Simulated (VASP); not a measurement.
# Rh: relaxation of cell and atoms with PBE

Rh:

```xyz
7
Lattice="2.7247 0.0000 0.0000 -1.3624 2.3597 0.0000 0.0000 0.0000 15.3464" Properties=species:S:1:pos:R:3 pbc="T T T"
Rh    0.0000    0.0000    0.0000
Rh    0.0000    1.5731    2.1923
Rh    1.3624    0.7866    4.3847
Rh    0.0000    0.0000    6.5770
Rh    1.3624    0.7866    8.7694
Rh    0.0000    0.0000   10.9617
Rh    1.3624    0.7866   13.1541
```

```
Program                : VASP 6.6.1
Task                   : relaxation of cell and atoms
Functional             : PBE
Potentials or basis    : VASP PAW PBE potentials, release 64 (Rh_pv)
Cutoff                 : 600 eV
k mesh                 : 18 × 18 × 3
Occupations            : gaussian, width 0.1 eV
Spin                   : no spin polarisation
Dipole correction      : no
Further INCAR settings : ALGO = Fast; EDIFF = 1e-06; IBRION = 2; EDIFFG = -0.01; NSW = 65; ISIF = 3
```

| Quantity | Value |
| --- | --- |
| Relaxed volume | 14.07 Å³/atom |
| Relaxed cell | a = 2.714 Å, b = 2.714 Å, c = 15.439 Å, α = 90.00°, β = 90.00°, γ = 120.00° |
| Space group after relaxing (to 0.1 Å) | P-3m1 (No. 164) |
| Energy gained by relaxing | 0.9 meV/atom |
| Ionic steps | 7 |
| Pressure after relaxing | 0.0 GPa |
| Largest force after relaxing | 0.004 eV/Å |
| Band gap on the k mesh | zero (an odd number of electrons rules out a gap without spin polarisation) |

Forces in eV/Å, atoms in the order of the input:
```
Rh   0.000  0.000  0.003
Rh   0.000  0.000  0.000
Rh   0.000  0.000 -0.003
Rh   0.000  0.000 -0.004
Rh   0.000  0.000  0.000
Rh   0.000  0.000  0.000
Rh   0.000  0.000  0.004
```

Step by step:
```
step  energy change (eV)  largest force (eV/Å)  pressure (GPa)  volume (Å³)
   1              0.0000                0.0622           -0.39        98.67
   2             -0.0053                0.0146            0.79        98.17
   3             -0.0062                0.0166            0.50        98.31
   4             -0.0054                0.0099           -0.89        98.84
   5             -0.0066                0.0122           -0.02        98.50
   6             -0.0066                0.0104            0.01        98.49
   7             -0.0066                0.0039            0.00        98.49
```

Final structure:
```cif
data_structure
_symmetry_space_group_name_H-M 'P 1'
_symmetry_Int_Tables_number 1
_cell_length_a 2.7141
_cell_length_b 2.7141
_cell_length_c 15.4391
_cell_angle_alpha 90.000
_cell_angle_beta 90.000
_cell_angle_gamma 120.000
_cell_volume 98.49
loop_
_atom_site_label
_atom_site_type_symbol
_atom_site_fract_x
_atom_site_fract_y
_atom_site_fract_z
_atom_site_occupancy
Rh1 Rh 0.00000 0.00000 0.99994 1
Rh2 Rh 0.33333 0.66667 0.14286 1
Rh3 Rh 0.66667 0.33333 0.28578 1
Rh4 Rh 0.00000 0.00000 0.42849 1
Rh5 Rh 0.66667 0.33333 0.57161 1
Rh6 Rh 0.00000 0.00000 0.71410 1
Rh7 Rh 0.66667 0.33333 0.85723 1
```

Levels at points of the mesh, in eV from the Fermi level:
| k point | band 48 | band 49 | band 50 | band 51 | band 52 | band 53 | band 54 | band 55 | band 56 | band 57 |
| --- | --- | --- | --- | --- | --- | --- | --- | --- | --- | --- |
| (0.00, 0.00, 0.00) | -1.54 | -1.54 | -1.18 | -1.18 | -0.97 | -0.97 | -0.40 | -0.40 | -0.32 | -0.32 |
| (0.50, 0.00, 0.00) | 0.48 | 0.49 | 0.57 | 0.60 | 0.60 | 0.65 | 0.70 | 0.71 | 0.85 | 1.38 |

Wall time 35 min on 4 MPI ranks on Oxide Virtual Turin-like Processor, on a shared host, peak memory 0.61 GiB a rank.
